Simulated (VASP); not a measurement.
The system is In3Sb2.

```
In Sb
1.0
     6.65391    0.00000    0.00000
     0.00000    6.65391    0.00000
     0.00000    0.00000    6.65391
In Sb
6 4
Direct
  0.00000 0.50000 0.50000
  0.00000 0.50000 0.00000
  0.50000 0.00000 0.50000
  0.00000 0.00000 0.50000
  0.50000 0.00000 0.00000
  0.50000 0.50000 0.00000
  0.25000 0.25000 0.25000
  0.25000 0.75000 0.75000
  0.75000 0.75000 0.25000
  0.75000 0.25000 0.75000
```

| Property | Result |
| --- | --- |
| Program | VASP 6.6.1 |
| Task | relaxation of cell and atoms |
| Functional | PBE |
| Potentials or basis | VASP PAW PBE potentials, release 64 (In_d, Sb) |
| Cutoff | 500 eV |
| k mesh | 4 × 4 × 4 |
| Occupations | gaussian, width 0.1 eV |
| Spin | no spin polarisation |

At the start: pressure 10.6 GPa; volume 29.46 Å³/atom.

**Question.** How do energy, volume and symmetry change on relaxing?

**Answer.** Over 3 steps the energy falls by 180.8 meV/atom and the volume is 36.05 Å³/atom (+22.4 %); space group Pn-3m (No. 224, to 0.1 Å) before and after.

The path:
| step | energy change (eV) | largest force (eV/Å) | pressure (GPa) | volume (Å³) |
| --- | --- | --- | --- | --- |
| 1 | 0.0000 | 0.0000 | 10.57 | 294.60 |
| 2 | -1.6728 | 0.0000 | -1.70 | 385.48 |
| 3 | -1.8085 | 0.0000 | 0.09 | 360.45 |

Final structure:
```
CELL_PARAMETERS angstrom
7.11676 0.00000 0.00000
0.00000 7.11676 0.00000
0.00000 0.00000 7.11676
ATOMIC_POSITIONS crystal
In 0.00000 0.50000 0.50000
In 0.00000 0.50000 0.00000
In 0.50000 0.00000 0.50000
In 0.00000 0.00000 0.50000
In 0.50000 0.00000 0.00000
In 0.50000 0.50000 0.00000
Sb 0.25000 0.25000 0.25000
Sb 0.25000 0.75000 0.75000
Sb 0.75000 0.75000 0.25000
Sb 0.75000 0.25000 0.75000
```

Caveat: the volume moved by over 15 % at a fixed basis, so the end points are rough.

Timing: the PBE cell relaxation behind this (10 atoms in its input) took 12 min (wall time) on one MPI rank of virtual AMD Turin. Command: `mpirun -np 1 vasp_std > vasp.out`. The host was shared with other jobs.
